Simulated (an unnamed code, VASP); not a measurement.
# One calculation of Zr4ScO, two programs

INCAR

```
ALGO = Normal
EDIFF = 1E-7
EDIFFG = -0.01
ENCUT = 600
GGA = PE
GGA_COMPAT = F
IBRION = 2
ISIF = 3
ISMEAR = 0
LASPH = T
LCHARG = F
LREAL = F
LWAVE = F
NELM = 120
NELMIN = 4
NSW = 100
PREC = Accurate
SIGMA = 0.1
```

Contents of KPOINTS:

```
k-points
0
Gamma
  12 12 4
```

File POSCAR:

```
Zr4ScO
1.0
    2.9937146180      0.0000000000      0.0000000000
    0.0000000000      2.9937146180      0.0000000000
    0.0000000000      0.0000000000     13.0194699337
Zr Sc O
4 1 1
Direct
    0.5000000000      0.5000000000      0.1988978163
    0.0000000000      0.0000000000      0.6140357209
    0.0000000000      0.0000000000      0.3859642791
    0.5000000000      0.5000000000      0.8011021837
    0.0000000000      0.0000000000      0.0000000000
    0.5000000000      0.5000000000      0.5000000000
```

Input for the unnamed code:

```yaml
crystal:
  lattice:
    - [2.993714618, 0.0, 0.0]
    - [0.0, 2.993714618, 0.0]
    - [0.0, 0.0, 13.0194699337]
  atoms:
    - { symbol: Zr, position: [0.5, 0.5, 0.1988978163] }
    - { symbol: Zr, position: [0.0, 0.0, 0.6140357209] }
    - { symbol: Zr, position: [0.0, 0.0, 0.3859642791] }
    - { symbol: Zr, position: [0.5, 0.5, 0.8011021837] }
    - { symbol: Sc, position: [0.0, 0.0, 0.0] }
    - { symbol: O, position: [0.5, 0.5, 0.5] }
basis:
  ecutwfc: 420
kpoints:
  mp_grid: { grid: [12, 12, 4] }
hamiltonian:
  xc: pbe
scf:
  occupations: { method: gaussian, width: 0.1 }
output:
  forces: true
  stress: true
  eigenvalues: true
relax:
  adjacent_minimum: "off"
  f_tol: 0.01
  max_steps: 80
  cell: { stress_tol: 0.05 }
```

Change from the starting cell: species swapped into the Hf4AgPd type (P4/mmm, No. 123).

Alike in both runs: task relaxation of cell and atoms; functional PBE; k mesh 12 × 12 × 4; occupations gaussian, width 0.1 eV; no spin polarisation.

```csv
,VASP,unnamed code
version,VASP 6.6.1,unnamed code
potentials or method,"VASP PAW PBE potentials, release 64 (Zr_sv, Sc_sv, O)","scalar-relativistic, plane waves, PAW"
plane-wave cutoff (eV),600,420
valence electrons in the cell,65,65
```

```tsv
	VASP	unnamed code	unnamed code less VASP
gap on the k mesh at the Fermi level, each at its own relaxed structure (eV)	none	none	-
relaxed volume (Å³/atom)	19.43	19.42	-0.010
relaxed length of the cell vector where the two differ most in proportion (Å)	2.994	2.993	-0.0006
```

A gap of «none» marks a metal or a gap that the smearing closes.

How long it took:

- unnamed code: 104 s of wall time on 1 thread of an Intel Xeon 6975P-C (Granite Rapids), started by `dft run input.yaml --threads 1 --pin off --max-ram 2560MiB --backend cpu --events-out ev --progress --plain --runs-dir out`.

Each run was timed once on a shared host, so it is rough. The unnamed code's time covers its whole relaxation, of 5 steps. The unnamed code was a development build.
